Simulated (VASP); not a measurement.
# PdPtSe2 (Pmmm) in VASP: single point with PBE

Aim: the single point of PdPtSe2 with PBE.

All numbers are computed with VASP 6.6.1; they aren't measurements. Logs are shortened: lines on timing, memory, paths and dates and some standing lists are left out, and cuts for length are marked.

### 1 The cell of the first run

It takes space group Pmmm (No. 47, orthorhombic). The conventional cell has a = 3.714 Å, b = 3.725 Å, c = 6.505 Å, α = 90.00°, β = 90.00°, γ = 90.00°. Within 3.3 Å of Pd (site symmetry mmm) lie 4 Se at 2.48 Å. Within 3.2 Å of Pt (site symmetry mmm) lie 4 Se at 2.46 Å. Se (site symmetry mm2) has 2 Pt at 2.46 Å and 2 Pd at 2.48 Å and 2 Se at 3.22 to 3.29 Å within 3.3 Å.

### 2 Single point, PBE

Contents of INCAR:

```
SYSTEM = PdPtSe2
PREC = Accurate ; ENCUT = 500
EDIFF = 1E-6 ; ISMEAR = 0
SIGMA = 0.1 ; LREAL = .FALSE.
LASPH = .TRUE. ; NELM = 120
ALGO = Normal ; ISIF = 2
LWAVE = .FALSE. ; LCHARG = .FALSE.
GGA = PE ; NBANDS = 24
GGA_COMPAT = .FALSE.
```

Contents of KPOINTS:

```
regular mesh
0
G
  6 6 4
  0 0 0
```

Contents of POSCAR:

```
PdPtSe2
1.0
    3.7136581203      0.0000000000      0.0000000000
    0.0000000000      3.7254200507      0.0000000000
    0.0000000000      0.0000000000      6.5049658866
Pd Pt Se
1 1 2
Direct
    0.5000000000      0.0000000000      0.0000000000
    0.0000000000      0.5000000000      0.5000000000
    0.0000000000      0.0000000000      0.2527165117
    0.0000000000      0.0000000000      0.7472834883
```

Potentials or basis: VASP PAW PBE potentials, release 64 (Pd, Pt, Se).

Started as:

```sh
> cat potpaw_PBE.64/Pd/POTCAR potpaw_PBE.64/Pt/POTCAR potpaw_PBE.64/Se/POTCAR > POTCAR
> mpirun -np 1 vasp_std > vasp.out
```

OUTCAR:

```text
SYSTEM = PdPtSe2
   PREC = Accurate
   ENCUT = 500
   EDIFF = 1E-6
   ISMEAR = 0
   LREAL = .FALSE.
   LASPH = .TRUE.
   NELM = 120
   ISIF = 2
   GGA = PE

 ion  position               nearest neighbor table
   1  0.500  0.000  0.000-   3 2.48   4 2.48   3 2.48   4 2.48
   2  0.000  0.500  0.500-   3 2.46   4 2.46   3 2.46   4 2.46
   3  0.000  0.000  0.253-   2 2.46   2 2.46   1 2.48   1 2.48
   4  0.000  0.000  0.747-   2 2.46   2 2.46   1 2.48   1 2.48

  LATTYP: Found a simple orthorhombic cell.
 ALAT       =     3.7136581203
 B/A-ratio  =     1.0031672087
 C/A-ratio  =     1.7516329387

  Lattice vectors:

 A1 = (   3.7136581203,   0.0000000000,   0.0000000000)
 A2 = (   0.0000000000,   3.7254200507,   0.0000000000)
 A3 = (   0.0000000000,   0.0000000000,   6.5049658866)

Analysis of symmetry for initial positions (statically):
=====================================================================
 Subroutine PRICEL returns:
 Original cell was already a primitive cell.

 Routine SETGRP: Setting up the symmetry group for a
 simple orthorhombic supercell.

 Subroutine GETGRP returns: Found  8 space group operations
 (whereof  8 operations were pure point group operations)
 out of a pool of  8 trial point group operations.

The static configuration has the point symmetry D_2h.

Analysis of symmetry for dynamics (positions and initial velocities):
=====================================================================
 Subroutine PRICEL returns:
 Original cell was already a primitive cell.

 Routine SETGRP: Setting up the symmetry group for a
 simple orthorhombic supercell.

 Subroutine GETGRP returns: Found  8 space group operations
 (whereof  8 operations were pure point group operations)
 out of a pool of  8 trial point group operations.

The dynamic configuration has the point symmetry D_2h.

 Subroutine INISYM returns: Found  8 space group operations
 (whereof  8 operations are pure point group operations),
 and found     1 'primitive' translations

----------------------------------------------------------------------------------------

                                     Primitive cell

  volume of cell :      89.9958

  direct lattice vectors                    reciprocal lattice vectors
     3.713658120  0.000000000  0.000000000     0.269276268  0.000000000  0.000000000
     0.000000000  3.725420051  0.000000000     0.000000000  0.268426107  0.000000000
     0.000000000  0.000000000  6.504965887     0.000000000  0.000000000  0.153728708

  length of vectors
     3.713658120  3.725420051  6.504965887     0.269276268  0.268426107  0.153728708

  position of ions in fractional coordinates (direct lattice)
     0.500000000  0.000000000  0.000000000
     0.000000000  0.500000000  0.500000000
     0.000000000  0.000000000  0.252716512
     0.000000000  0.000000000  0.747283488

  ion indices of the primitive-cell ions
   primitive index   ion index
                 1           1
                 2           2
                 3           3
                 4           4

----------------------------------------------------------------------------------------

 KPOINTS: regular mesh

Automatic generation of k-mesh.
 Grid dimensions read from file:
 generate k-points for:    6    6    4

 Generating k-lattice:

  Cartesian coordinates                     Fractional coordinates (reciprocal lattice)
     0.044879378  0.000000000  0.000000000     0.166666667  0.000000000  0.000000000
     0.000000000  0.044737684  0.000000000     0.000000000  0.166666667  0.000000000
     0.000000000  0.000000000  0.038432177     0.000000000  0.000000000  0.250000000

  Length of vectors
     0.044879378  0.044737684  0.038432177

  Shift w.r.t. Gamma in fractional coordinates (k-lattice)
     0.000000000  0.000000000  0.000000000

 Subroutine IBZKPT returns following result:
 ===========================================

 Found     48 irreducible k-points:

 Following reciprocal coordinates:
            Coordinates               Weight
  0.000000  0.000000  0.000000      1.000000
  0.166667  0.000000  0.000000      2.000000
  0.333333  0.000000  0.000000      2.000000
  0.500000  0.000000  0.000000      1.000000
  0.000000  0.166667  0.000000      2.000000
  0.166667  0.166667  0.000000      4.000000
[... 16 lines left out ...]
  0.333333  0.166667  0.250000      8.000000
  0.500000  0.166667  0.250000      4.000000
 [... further k-points ...]
   k-points           NKPTS =     48   k-points in BZ     NKDIM =     48   number of bands    NBANDS=     24
   number of dos      NEDOS =    301   number of ions     NIONS =      4
   total plane-waves  NPLWV =  37632
   dimension x,y,z NGX =    28 NGY =   28 NGZ =   48
   dimension x,y,z NGXF=    56 NGYF=   56 NGZF=   96
   ions per type =               1   1   2
   NGX,Y,Z   is equivalent  to a cutoff of  12.53, 12.49, 12.27 a.u.
   NGXF,Y,Z  is equivalent  to a cutoff of  25.07, 24.99, 24.53 a.u.
 SYSTEM =  PdPtSe2
   PREC   = accura    normal or accurate (medium, high low for compatibility)
   ISTART =      0    job   : 0-new  1-cont  2-samecut
   ICHARG =      2    charge: 1-file 2-atom 10-const
   ISPIN  =      1    spin polarized calculation?
   LNONCOLLINEAR =      F non collinear calculations
   LSORBIT =      F    spin-orbit coupling
   LASPH  =      T    aspherical Exc in radial PAW
   ENCUT  =  500.0 eV  36.75 Ry    6.06 a.u.   6.77  6.79 11.86*2*pi/ulx,y,z
   NELM   =    120;   NELMIN=  2; NELMDL= -5     # of ELM steps
   EDIFF  = 0.1E-05   stopping-criterion for ELM
   LREAL  =      F    real-space projection
   EDIFFG = 0.1E-04   stopping-criterion for IOM
   NSW    =      0    number of steps for IOM
   IBRION =     -1    ionic relax: 0-MD 1-quasi-New 2-CG
   NFREE  =      0    steps in history (QN), initial steepest desc. (CG)
   ISIF   =      2    stress and relaxation
   ISYM   =      2    0-nonsym 1-usesym 2-fastsym
   POTIM  = 0.5000    time-step for ionic-motion
   TEBEG  =    0.0;   TEEND  =   0.0 temperature during run
   PSTRESS=    0.0 pullay stress
   NELECT =      32.0000    total number of electrons
   NUPDOWN=      -1.0000    fix difference up-down
   EMIN   =  10.00;   EMAX   =-10.00  energy-range for DOS
   EFERMI =   0.00;   METHOD = LEGACY
   ISMEAR =     0;   SIGMA  =   0.10  broadening in eV -4-tet -1-fermi 0-gaus
   EFERMI_NEDOS =   21; number of points for ismear=-14 and -15
   IALGO  =     38    algorithm
   IMIX   =      4    mixing-type and parameters
     AMIX     =   0.40;   BMIX     =  1.00
     AMIX_MAG =   1.60;   BMIX_MAG =  1.00
  volume/ion in A,a.u.               =      22.50       151.83
  Fermi-wavevector in a.u.,A,eV,Ry     =   1.159803  2.191709 18.301770  1.345142
  Thomas-Fermi vector in A             =   2.296392
   LORBIT       =      0    0 simple, 1 ext, 2 COOP (PROOUT), +10 PAW based schemes
   GGA     = PE    functional components
   LHFCALC =     F    Hartree Fock is set to
   AEXX    =    0.0000 exact exchange contribution
   IVDW    =     0    specifies the selected vdW correction
   LEPSILON=     F    determine dielectric tensor
   LRPA    =     F    only Hartree local field effects (RPA)
 non-spin polarized calculation
 Gauss-broadening in eV      SIGMA  =   0.10
  energy-cutoff  :      500.00
  volume of cell :       90.00
 maximum number of plane-waves:      2308
 NGX is ok and might be reduce to    28

 number of electron      31.9999991 magnetization

 Free energy of the ion-electron system (eV)
  ---------------------------------------------------
  ext. energy  EPLUGINS =         0.00000000
  ---------------------------------------------------
  free energy    TOTEN  =       -19.53193640 eV

  energy without entropy =      -19.52726359  energy(sigma->0) =      -19.52960000

 E-fermi :   4.5133     XC(G=0): -10.0729

 val. band max:        4.4862605609   @ k =   0.3333   0.5000   0.0000
 cond. band min:       4.5531343942   @ k =   0.1667   0.5000   0.0000
 fundamental gap:      0.0668738333
 Fermi energy:         4.5132838331

 k-point     1 :       0.0000    0.0000    0.0000
  band No.  band energies     occupation
      1      -9.8401      2.00000
      2      -8.2851      2.00000
      3      -2.6344      2.00000
      4      -0.6548      2.00000
      5      -0.1355      2.00000
      6       1.2700      2.00000
[... 16 lines left out ...]
     23      12.2630      0.00000
     24      12.2944      0.00000

 k-point     2 :       0.1667    0.0000    0.0000
  band No.  band energies     occupation
      1      -9.7222      2.00000
      2      -8.2758      2.00000
      3      -2.4419      2.00000
      4      -0.6135      2.00000
      5      -0.1233      2.00000
      6       0.9922      2.00000
[... 16 lines left out ...]
     23      12.6118      0.00000
     24      13.0165      0.00000

 k-point     3 :       0.3333    0.0000    0.0000
  band No.  band energies     occupation
      1      -9.4668      2.00000
      2      -8.2584      2.00000
      3      -1.9948      2.00000
      4      -0.5287      2.00000
      5      -0.2341      2.00000
      6       0.0608      2.00000
[... 16 lines left out ...]
     23      13.3085      0.00000
     24      14.2051      0.00000

 k-point     4 :       0.5000    0.0000    0.0000
  band No.  band energies     occupation
      1      -9.3274      2.00000
      2      -8.2503      2.00000
      3      -1.6952      2.00000
      4      -0.8355      2.00000
      5      -0.4850      2.00000
      6       0.3816      2.00000
[... 16 lines left out ...]
     23      13.4418      0.00000
     24      14.1326      0.00000

 k-point     5 :       0.0000    0.1667    0.0000
  band No.  band energies     occupation
      1      -9.6788      2.00000
      2      -8.3109      2.00000
      3      -2.3964      2.00000
      4      -0.5543      2.00000
      5      -0.0823      2.00000
      6       0.6694      2.00000
[... 16 lines left out ...]
     23      12.6512      0.00000
     24      13.0253      0.00000

 k-point     6 :       0.1667    0.1667    0.0000
  band No.  band energies     occupation
      1      -9.5593      2.00000
      2      -8.3026      2.00000
      3      -2.1964      2.00000
      4      -0.5578      2.00000
      5      -0.0186      2.00000
      6       0.6718      2.00000
[... 16 lines left out ...]
     23      12.6486      0.00000
     24      13.3270      0.00000
[... 379 lines left out ...]
 k-point    21 :       0.0000    0.1667    0.2500
  band No.  band energies     occupation
      1      -9.5261      2.00000
      2      -8.5732      2.00000
      3      -1.8729      2.00000
      4      -0.5481      2.00000
      5      -0.0882      2.00000
      6       0.6604      2.00000
[... 16 lines left out ...]
     23      12.8305      0.00000
     24      13.4259      0.00000

 k-point    22 :       0.1667    0.1667    0.2500
  band No.  band energies     occupation
      1      -9.4211      2.00000
      2      -8.5301      2.00000
      3      -1.7530      2.00000
      4      -0.6313      2.00000
      5       0.0200      2.00000
      6       0.7154      2.00000
[... 16 lines left out ...]
     23      12.8498      0.00000
     24      13.2382      0.00000

 k-point    23 :       0.3333    0.1667    0.2500
  band No.  band energies     occupation
      1      -9.2093      2.00000
      2      -8.4246      2.00000
      3      -1.5019      2.00000
      4      -0.6668      2.00000
      5      -0.1773      2.00000
      6       0.3159      2.00000
[... 16 lines left out ...]
     23      13.0237      0.00000
     24      13.8013      0.00000

 k-point    24 :       0.5000    0.1667    0.2500
  band No.  band energies     occupation
      1      -9.1058      2.00000
      2      -8.3561      2.00000
      3      -1.3374      2.00000
      4      -0.7448      2.00000
      5      -0.6146      2.00000
      6       0.4635      2.00000
[... 16 lines left out ...]
     23      12.9802      0.00000
     24      13.5803      0.00000

 [... further k-points ...]

------------------------ aborting loop because EDIFF is reached ----------------------------------------

  FORCE on cell =-STRESS in cart. coord.  units (eV):
  Direction    XX          YY          ZZ          XY          YZ          ZX
  --------------------------------------------------------------------------------------
  -------------------------------------------------------------------------------------
  Total       -0.0529729     -0.3598374     -0.5048014      0.0000000      0.0000000      0.0000000
  in kB       -0.9430660     -6.4061153     -8.9868794      0.0000000      0.0000000      0.0000000
  external PRESSURE =      -5.4453535 kB  Pullay stress =       0.0000000 kB

 VOLUME and BASIS-vectors are now :
 -----------------------------------------------------------------------------
  energy-cutoff  :      500.00
  volume of cell :       90.00
      direct lattice vectors                 reciprocal lattice vectors
     3.713658120  0.000000000  0.000000000     0.269276268  0.000000000  0.000000000
     0.000000000  3.725420051  0.000000000     0.000000000  0.268426107  0.000000000
     0.000000000  0.000000000  6.504965887     0.000000000  0.000000000  0.153728708

 POSITION                                       TOTAL-FORCE (eV/Angst)
 -----------------------------------------------------------------------------------
      1.85683      0.00000      0.00000         0.000000      0.000000      0.000000
      0.00000      1.86271      3.25248         0.000000      0.000000      0.000000
      0.00000      0.00000      1.64391         0.000000      0.000000      0.015800
      0.00000      0.00000      4.86105         0.000000      0.000000     -0.015800
 -----------------------------------------------------------------------------------
    total drift:                                0.000000      0.000000     -0.000000

  FREE ENERGIE OF THE ION-ELECTRON SYSTEM (eV)
  ---------------------------------------------------
  free  energy   TOTEN  =       -19.5319364043 eV

  energy  without entropy=      -19.5272635907  energy(sigma->0) =      -19.52960000
```

Run time: 62 s. Hardware: 1 thread of Intel Xeon 8481C, shared host; peak memory 0.26 GiB.

Results:

| Item | Value |
| --- | --- |
| Free energy | -19.5319 eV |
| Pressure | -0.5 GPa |
| Largest force | 0.016 eV/Å |
| Band gap on the k mesh | zero (bands 16 and 17 overlap by 0.33 eV) |

Forces on the atoms (eV/Å):
```
Pd   0.000  0.000  0.000
Pt   0.000  0.000  0.000
Se   0.000  0.000  0.016
Se   0.000  0.000 -0.016
```

Stress tensor (GPa, compression positive):
```
-0.09  0.00  0.00
 0.00 -0.64  0.00
 0.00  0.00 -0.90
```

Caveat: spin-orbit coupling is left out, which moves the levels of the heavy elements.

The gap in the log of VASP goes by the Fermi energy; the results here count the filled bands.